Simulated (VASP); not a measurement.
Write the native input for VASP 6.6.1 that does the following.

```yaml
Task: relaxation of cell and atoms
Functional: PBEsol
Potentials_or_basis: VASP PAW PBE potentials, release 64 (Cu)
Cutoff: 600 eV
k_mesh: 10 × 10 × 6
Occupations: fermi-dirac, width 0.05 eV
Spin: no spin polarisation
Dipole_correction: no
Further_INCAR_settings: ALGO = Normal; EDIFF = 1e-07; IBRION = 2; EDIFFG = -0.02; NSW = 80; ISIF = 3
```

The structure of Cu lies in POSCAR:

```
Cu
1.0
    2.5600000000      0.0000000000      0.0000000000
   -1.2800000000      2.2170250337      0.0000000000
    0.0000000000      0.0000000000      4.1804800000
Cu
2
Direct
    0.3333333333      0.6666666667      0.2500000000
    0.6666666667      0.3333333333      0.7500000000
```

This isn't the form of Cu at room conditions, which is fcc.

These files were run (other wordings do the same):

INCAR

```
PREC = Accurate ; ENCUT = 600
EDIFF = 1E-7 ; ISMEAR = -1
SIGMA = 0.05 ; LREAL = F
LASPH = T ; NELM = 120
ALGO = Normal ; ISIF = 3
LWAVE = F ; LCHARG = F
GGA = PS ; IBRION = 2
NSW = 80 ; EDIFFG = -0.02
GGA_COMPAT = F ; NELMIN = 4
```

KPOINTS

```
Automatic mesh
0
Gamma
  10 10 6
```

Potentials or basis: VASP PAW PBE potentials, release 64 (Cu).

Launch:

```bash
$ cat potpaw_PBE.64/Cu/POTCAR > POTCAR
$ mpirun -np 1 vasp_std > vasp.out
```

Results of the run:

```yaml
Relaxed_volume: 11.40 Å³/atom
Relaxed_cell: a = 2.533 Å, b = 2.533 Å, c = 4.103 Å, α = 90.00°, β = 90.00°, γ = 120.00°
Space_group_after_relaxing_to_0.1_Å: P6_3/mmc (No. 194)
Energy_gained_by_relaxing: 9.3 meV/atom
Ionic_steps: 6
Pressure_after_relaxing: -0.1 GPa
Band_gap_on_the_k_mesh: zero (bands 11 and 12 overlap by 5.08 eV)
```

Caveat: the PAW data sets were made with another functional, which shifts forces and pressure a little.

Wall time 54 s on 1 thread of Intel Xeon 8481C, on a shared host, peak memory 0.15 GiB.
